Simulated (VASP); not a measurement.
# Pd (Fm-3m) in VASP: single point with r2SCAN

Aim: the single point of Pd with r2SCAN.

Everything below comes from runs of VASP 6.6.1. Logs are shortened: lines on timing, memory, paths and dates and some standing lists are left out, and cuts for length are marked.

## Step 1: The cell of the first run

Symmetry: Fm-3m, No. 225, cubic system. The conventional cell has a = 3.890 Å, b = 3.890 Å, c = 3.890 Å, α = 90.00°, β = 90.00°, γ = 90.00°. Within 3.6 Å of Pd (site symmetry m-3m) lie 12 Pd at 2.75 Å.

## Step 2: Single point, r2SCAN

Input file POSCAR:

```
Pd
1.0
    0.0000000000      1.9449000000      1.9449000000
    1.9449000000      0.0000000000      1.9449000000
    1.9449000000      1.9449000000      0.0000000000
Pd
1
Direct
    0.0000000000      0.0000000000      0.0000000000
```

Input file INCAR.step1:

```
SYSTEM = Pd
ALGO = Normal
EDIFF = 1E-5
ENCUT = 550
GGA = PE
GGA_COMPAT = .False.
ISMEAR = 0
LASPH = .True.
LCHARG = .False.
LREAL = .False.
LWAVE = .True.
NBANDS = 11
NELM = 120
PREC = Accurate
SIGMA = 0.15
```

Input file INCAR.step2:

```
SYSTEM = Pd
ALGO = Normal
EDIFF = 1E-6
ENCUT = 550
GGA_COMPAT = .False.
ISIF = 2
ISMEAR = 0
ISTART = 1
LASPH = .True.
LCHARG = .False.
LMIXTAU = .True.
LREAL = .False.
LWAVE = .False.
METAGGA = R2SCAN
NBANDS = 11
NELM = 120
PREC = Accurate
SIGMA = 0.15
```

Input file KPOINTS:

```
k-points
0
Gamma
  24 24 24
  0 0 0
```

Potentials or basis: VASP PAW PBE potentials, release 64 (Pd).

Started as:

```
cat potpaw_PBE.64/Pd/POTCAR > POTCAR
cp INCAR.step1 INCAR
mpirun -np 1 vasp_std > vasp.out
cp INCAR.step2 INCAR
mpirun -np 1 vasp_std > vasp.out
```

OUTCAR:

```text
SYSTEM = Pd
   EDIFF = 1E-6
   ENCUT = 550
   ISIF = 2
   ISMEAR = 0
   ISTART = 1
   LASPH = .True.
   LREAL = .False.
   METAGGA = R2SCAN
   NELM = 120
   PREC = Accurate

 ion  position               nearest neighbor table
   1  0.000  0.000  0.000-

  LATTYP: Found a face centered cubic cell.
 ALAT       =     3.8898000000

  Lattice vectors:

 A1 = (   0.0000000000,   1.9449000000,   1.9449000000)
 A2 = (   1.9449000000,   0.0000000000,   1.9449000000)
 A3 = (   1.9449000000,   1.9449000000,   0.0000000000)

Analysis of symmetry for initial positions (statically):
=====================================================================
 Subroutine PRICEL returns:
 Original cell was already a primitive cell.

 Routine SETGRP: Setting up the symmetry group for a
 face centered cubic supercell.

 Subroutine GETGRP returns: Found 48 space group operations
 (whereof 48 operations were pure point group operations)
 out of a pool of 48 trial point group operations.

The static configuration has the point symmetry O_h .

Analysis of symmetry for dynamics (positions and initial velocities):
=====================================================================
 Subroutine PRICEL returns:
 Original cell was already a primitive cell.

 Routine SETGRP: Setting up the symmetry group for a
 face centered cubic supercell.

 Subroutine GETGRP returns: Found 48 space group operations
 (whereof 48 operations were pure point group operations)
 out of a pool of 48 trial point group operations.

The dynamic configuration has the point symmetry O_h .

 Subroutine INISYM returns: Found 48 space group operations
 (whereof 48 operations are pure point group operations),
 and found     1 'primitive' translations

----------------------------------------------------------------------------------------

                                     Primitive cell

  volume of cell :      14.7137

  direct lattice vectors                    reciprocal lattice vectors
     0.000000000  1.944900000  1.944900000    -0.257082626  0.257082626  0.257082626
     1.944900000  0.000000000  1.944900000     0.257082626 -0.257082626  0.257082626
     1.944900000  1.944900000  0.000000000     0.257082626  0.257082626 -0.257082626

  length of vectors
     2.750503957  2.750503957  2.750503957     0.445280171  0.445280171  0.445280171

  position of ions in fractional coordinates (direct lattice)
     0.000000000  0.000000000  0.000000000

  ion indices of the primitive-cell ions
   primitive index   ion index
                 1           1

----------------------------------------------------------------------------------------

 KPOINTS: k-points

Automatic generation of k-mesh.
 Grid dimensions read from file:
 generate k-points for:   24   24   24

 Generating k-lattice:

  Cartesian coordinates                     Fractional coordinates (reciprocal lattice)
    -0.010711776  0.010711776  0.010711776     0.041666667  0.000000000  0.000000000
     0.010711776 -0.010711776  0.010711776     0.000000000  0.041666667  0.000000000
     0.010711776  0.010711776 -0.010711776     0.000000000  0.000000000  0.041666667

  Length of vectors
     0.018553340  0.018553340  0.018553340

  Shift w.r.t. Gamma in fractional coordinates (k-lattice)
     0.000000000  0.000000000  0.000000000

 Subroutine IBZKPT returns following result:
 ===========================================

 Found    413 irreducible k-points:

 Following reciprocal coordinates:
            Coordinates               Weight
  0.000000  0.000000  0.000000      1.000000
  0.041667  0.000000  0.000000      8.000000
  0.083333  0.000000  0.000000      8.000000
  0.125000  0.000000  0.000000      8.000000
  0.166667  0.000000  0.000000      8.000000
  0.208333  0.000000  0.000000      8.000000
[... 16 lines left out ...]
  0.416667  0.041667  0.000000     24.000000
  0.458333  0.041667  0.000000     24.000000
 [... further k-points ...]
   k-points           NKPTS =    413   k-points in BZ     NKDIM =    413   number of bands    NBANDS=     11
   number of dos      NEDOS =    301   number of ions     NIONS =      1
   total plane-waves  NPLWV =  13824
   dimension x,y,z NGX =    24 NGY =   24 NGZ =   24
   dimension x,y,z NGXF=    48 NGYF=   48 NGZF=   48
   ions per type =               1
   NGX,Y,Z   is equivalent  to a cutoff of  14.51, 14.51, 14.51 a.u.
   NGXF,Y,Z  is equivalent  to a cutoff of  29.01, 29.01, 29.01 a.u.
 SYSTEM =  Pd
   PREC   = accura    normal or accurate (medium, high low for compatibility)
   ISTART =      1    job   : 0-new  1-cont  2-samecut
   ICHARG =      0    charge: 1-file 2-atom 10-const
   ISPIN  =      1    spin polarized calculation?
   LNONCOLLINEAR =      F non collinear calculations
   LSORBIT =      F    spin-orbit coupling
   LASPH  =      T    aspherical Exc in radial PAW
   ENCUT  =  550.0 eV  40.42 Ry    6.36 a.u.   5.26  5.26  5.26*2*pi/ulx,y,z
   NELM   =    120;   NELMIN=  2; NELMDL=  0     # of ELM steps
   EDIFF  = 0.1E-05   stopping-criterion for ELM
   LREAL  =      F    real-space projection
   EDIFFG = 0.1E-04   stopping-criterion for IOM
   NSW    =      0    number of steps for IOM
   IBRION =     -1    ionic relax: 0-MD 1-quasi-New 2-CG
   NFREE  =      0    steps in history (QN), initial steepest desc. (CG)
   ISIF   =      2    stress and relaxation
   ISYM   =      2    0-nonsym 1-usesym 2-fastsym
   POTIM  = 0.5000    time-step for ionic-motion
   TEBEG  =    0.0;   TEEND  =   0.0 temperature during run
   PSTRESS=    0.0 pullay stress
   NELECT =      10.0000    total number of electrons
   NUPDOWN=      -1.0000    fix difference up-down
   EMIN   =  10.00;   EMAX   =-10.00  energy-range for DOS
   EFERMI =   0.00;   METHOD = LEGACY
   ISMEAR =     0;   SIGMA  =   0.15  broadening in eV -4-tet -1-fermi 0-gaus
   EFERMI_NEDOS =   21; number of points for ismear=-14 and -15
   IALGO  =     38    algorithm
   IMIX   =      4    mixing-type and parameters
     AMIX     =   0.40;   BMIX     =  1.00
     AMIX_MAG =   1.60;   BMIX_MAG =  1.00
  volume/ion in A,a.u.               =      14.71        99.29
  Fermi-wavevector in a.u.,A,eV,Ry     =   1.439354  2.719984 28.187725  2.071739
  Thomas-Fermi vector in A             =   2.558219
   LORBIT       =      0    0 simple, 1 ext, 2 COOP (PROOUT), +10 PAW based schemes
   METAGGA = R2SCAN    functional components
   LHFCALC =     F    Hartree Fock is set to
   AEXX    =    0.0000 exact exchange contribution
   IVDW    =     0    specifies the selected vdW correction
   LEPSILON=     F    determine dielectric tensor
   LRPA    =     F    only Hartree local field effects (RPA)
 non-spin polarized calculation
 Gauss-broadening in eV      SIGMA  =   0.15
  energy-cutoff  :      550.00
  volume of cell :       14.71
 maximum number of plane-waves:       445
 NGX is ok and might be reduce to    24

 number of electron       9.9999999 magnetization

 Free energy of the ion-electron system (eV)
  ---------------------------------------------------
  ext. energy  EPLUGINS =         0.00000000
  ---------------------------------------------------
  free energy    TOTEN  =       -22.95661084 eV

  energy without entropy =      -22.93370639  energy(sigma->0) =      -22.94515861

 E-fermi :   9.6683     XC(G=0): -14.1492

 val. band max:        9.6664756006   @ k =  -0.3333   0.3750   0.1667
 cond. band min:       9.6694400610   @ k =  -0.4583   0.5000   0.0417
 fundamental gap:      0.0029644604
 Fermi energy:         9.6683049738

 k-point     1 :       0.0000    0.0000    0.0000
  band No.  band energies     occupation
      1       2.4403      2.00000
      2       6.7253      2.00000
      3       6.7253      2.00000
      4       6.7253      2.00000
      5       8.3440      2.00000
      6       8.3440      2.00000
      7      27.6788      0.00000
      8      32.1113      0.00000
      9      32.6823      0.00000
     10      32.6823      0.00000
     11      32.6823      0.00000

 k-point     2 :       0.0417    0.0000    0.0000
  band No.  band energies     occupation
      1       2.5063      2.00000
      2       6.7014      2.00000
      3       6.7485      2.00000
      4       6.7485      2.00000
      5       8.3326      2.00000
      6       8.3326      2.00000
      7      27.7492      0.00000
      8      32.0585      0.00000
      9      32.2705      0.00000
     10      32.7568      0.00000
     11      32.7568      0.00000

 k-point     3 :       0.0833    0.0000    0.0000
  band No.  band energies     occupation
      1       2.7001      2.00000
      2       6.6370      2.00000
      3       6.8133      2.00000
      4       6.8133      2.00000
      5       8.3044      2.00000
      6       8.3044      2.00000
      7      27.9337      0.00000
      8      31.1197      0.00000
      9      32.1388      0.00000
     10      32.9735      0.00000
     11      32.9735      0.00000

 k-point     4 :       0.1250    0.0000    0.0000
  band No.  band energies     occupation
      1       3.0075      2.00000
      2       6.5534      2.00000
      3       6.9033      2.00000
      4       6.9033      2.00000
      5       8.2772      2.00000
      6       8.2772      2.00000
      7      28.1113      0.00000
      8      29.8882      0.00000
      9      32.1324      0.00000
     10      33.3111      0.00000
     11      33.3111      0.00000

 k-point     5 :       0.1667    0.0000    0.0000
  band No.  band energies     occupation
      1       3.3975      2.00000
      2       6.4917      2.00000
      3       6.9886      2.00000
      4       6.9886      2.00000
      5       8.2825      2.00000
      6       8.2825      2.00000
      7      27.7360      0.00000
      8      29.0772      0.00000
      9      32.1290      0.00000
     10      33.7276      0.00000
     11      33.7276      0.00000
[... 211 lines left out ...]
 k-point    21 :       0.3333    0.0417    0.0000
  band No.  band energies     occupation
      1       4.3955      2.00000
      2       6.8597      2.00000
      3       6.9437      2.00000
      4       7.5503      2.00000
      5       8.9672      2.00000
      6       9.0589      2.00000
      7      22.2829      0.00000
      8      28.2006      0.00000
      9      32.1160      0.00000
     10      32.6783      0.00000
     11      34.2663      0.00000

 k-point    22 :       0.3750    0.0417    0.0000
  band No.  band energies     occupation
      1       4.3732      2.00000
      2       6.7677      2.00000
      3       6.8579      2.00000
      4       8.2291      2.00000
      5       9.2865      1.99968
      6       9.4380      1.97011
      7      20.7139      0.00000
      8      27.7982      0.00000
      9      32.1126      0.00000
     10      32.2378      0.00000
     11      33.3498      0.00000

 k-point    23 :       0.4167    0.0417    0.0000
  band No.  band energies     occupation
      1       4.3211      2.00000
      2       6.6899      2.00000
      3       6.7805      2.00000
      4       8.7804      2.00000
      5       9.4730      1.93448
      6      10.0822      0.00010
      7      19.2683      0.00000
      8      27.4628      0.00000
      9      31.8590      0.00000
     10      32.0983      0.00000
     11      32.5715      0.00000

 k-point    24 :       0.4583    0.0417    0.0000
  band No.  band energies     occupation
      1       4.2745      2.00000
      2       6.6375      2.00000
      3       6.7228      2.00000
      4       9.1182      2.00000
      5       9.5911      1.53306
      6      10.7995      0.00000
      7      18.0887      0.00000
      8      27.2321      0.00000
      9      31.6380      0.00000
     10      31.8977      0.00000
     11      32.1688      0.00000

 [... further k-points ...]

------------------------ aborting loop because EDIFF is reached ----------------------------------------

  FORCE on cell =-STRESS in cart. coord.  units (eV):
  Direction    XX          YY          ZZ          XY          YZ          ZX
  --------------------------------------------------------------------------------------
  -------------------------------------------------------------------------------------
  Total        0.3210396      0.3210396      0.3210396     -0.0000000      0.0000000     -0.0000000
  in kB       34.9580645     34.9580645     34.9580645     -0.0000000      0.0000000     -0.0000000
  external PRESSURE =      34.9580645 kB  Pullay stress =       0.0000000 kB

 VOLUME and BASIS-vectors are now :
 -----------------------------------------------------------------------------
  energy-cutoff  :      550.00
  volume of cell :       14.71
      direct lattice vectors                 reciprocal lattice vectors
     0.000000000  1.944900000  1.944900000    -0.257082626  0.257082626  0.257082626
     1.944900000  0.000000000  1.944900000     0.257082626 -0.257082626  0.257082626
     1.944900000  1.944900000  0.000000000     0.257082626  0.257082626 -0.257082626

 POSITION                                       TOTAL-FORCE (eV/Angst)
 -----------------------------------------------------------------------------------
      0.00000      0.00000      0.00000        -0.000000     -0.000000      0.000000
 -----------------------------------------------------------------------------------
    total drift:                               -0.000000      0.000000     -0.000000

  FREE ENERGIE OF THE ION-ELECTRON SYSTEM (eV)
  ---------------------------------------------------
  free  energy   TOTEN  =       -22.9566108431 eV

  energy  without entropy=      -22.9337063858  energy(sigma->0) =      -22.94515861
```

It took 5.3 min on 1 thread of Intel Xeon 8481C, shared host; peak memory 0.2 GiB.

Results:

```
Free energy            : -22.9566 eV
Pressure               : 3.5 GPa
Band gap on the k mesh : zero (bands 5 and 6 overlap by 1.69 eV)
```

Levels at points of the mesh, in eV from the Fermi level:
```csv
k point,band 2,band 3,band 4,band 5,band 6,band 7,band 8,band 9
"(0.00, 0.00, 0.00)",-2.94,-2.94,-2.94,-1.32,-1.32,18.01,22.44,23.01
"(0.50, 0.00, 0.00)",-3.02,-3.02,-0.05,-0.05,1.26,7.72,17.41,22.15
"(0.50, 0.50, 0.00)",-5.30,-0.11,0.30,0.30,3.64,11.32,13.93,13.93
```

Caveat: the cell stands under pressure; the PAW data sets were made with another functional, which shifts forces and pressure a little.
